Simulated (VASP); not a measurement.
Here is a VASP 6.6.1 calculation.

INCAR

```
SYSTEM = ZnRuC6N6
PREC = Accurate
ENCUT = 700
EDIFF = 1E-6
ISMEAR = 0
SIGMA = 0.1
LREAL = .FALSE.
LASPH = .TRUE.
NELM = 200
ALGO = Normal
ISIF = 2
LWAVE = .FALSE.
LCHARG = .TRUE.
ISPIN = 2
MAGMOM = 0 1 0 0 0 0 0 0 0 0 0 0 0 0
LORBIT = 11
LMAXMIX = 4
GGA = PE
LELF = .TRUE.
LVHAR = .TRUE.
NBANDS = 58
GGA_COMPAT = .FALSE.
```

KPOINTS

```
Automatic mesh
0
G
  4 4 4
  0 0 0
```

The input POSCAR:

```
ZnRuC6N6
1.0
    0.0000000000      5.0735000000      5.0735000000
    5.0735000000      0.0000000000      5.0735000000
    5.0735000000      5.0735000000      0.0000000000
Zn Ru C N
1 1 6 6
Direct
    0.5000000000      0.5000000000      0.5000000000
    0.0000000000      0.0000000000      0.0000000000
    0.8131467400      0.1868532600      0.1868532600
    0.1868532600      0.8131467400      0.1868532600
    0.1868532600      0.1868532600      0.8131467400
    0.1868532600      0.8131467400      0.8131467400
    0.8131467400      0.1868532600      0.8131467400
    0.8131467400      0.8131467400      0.1868532600
    0.6978417300      0.3021582700      0.3021582700
    0.3021582700      0.6978417300      0.3021582700
    0.3021582700      0.3021582700      0.6978417300
    0.3021582700      0.6978417300      0.6978417300
    0.6978417300      0.3021582700      0.6978417300
    0.6978417300      0.6978417300      0.3021582700
```

Potentials or basis: VASP PAW PBE potentials, release 64 (Zn, Ru_sv, C, N).

Command:

```bash
$ cat potpaw_PBE.64/Zn/POTCAR potpaw_PBE.64/Ru_sv/POTCAR potpaw_PBE.64/C/POTCAR potpaw_PBE.64/N/POTCAR > POTCAR
$ mpirun -np 1 vasp_std > vasp.out
```

Problem. Predict the site moments.

Solution. Zn +0.06; Ru +0.86; C -0.02; N +0.13 μB.

Problem. What does it give for the largest force?

Solution. 2.603 eV/Å.

Problem. Predict the pressure.

Solution. 11.5 GPa.

Problem. What does it give for the net moment?

Solution. 1.99 μB per cell.

Forces in eV/Å, atoms in the order of the input:
```
Zn   0.000  0.000  0.000
Ru   0.000  0.000  0.000
C    2.603  0.000  0.000
C    0.000  2.603  0.000
C    0.000  0.000  2.603
C   -2.603  0.000  0.000
C    0.000 -2.603  0.000
C    0.000  0.000 -2.603
N   -0.565  0.000  0.000
N    0.000 -0.565  0.000
N    0.000  0.000 -0.565
N    0.565  0.000  0.000
N    0.000  0.565  0.000
N    0.000  0.000  0.565
```

Caveat: the cell stands under pressure; forces of over 1 eV/Å act on the atoms, so gaps and moduli don't describe the material at rest.

The PBE single point behind this (14 atoms in its input) needed 7.2 min of wall time on one MPI rank of AMD EPYC 9R45 (Zen 5). The host was shared, so the time is rough.
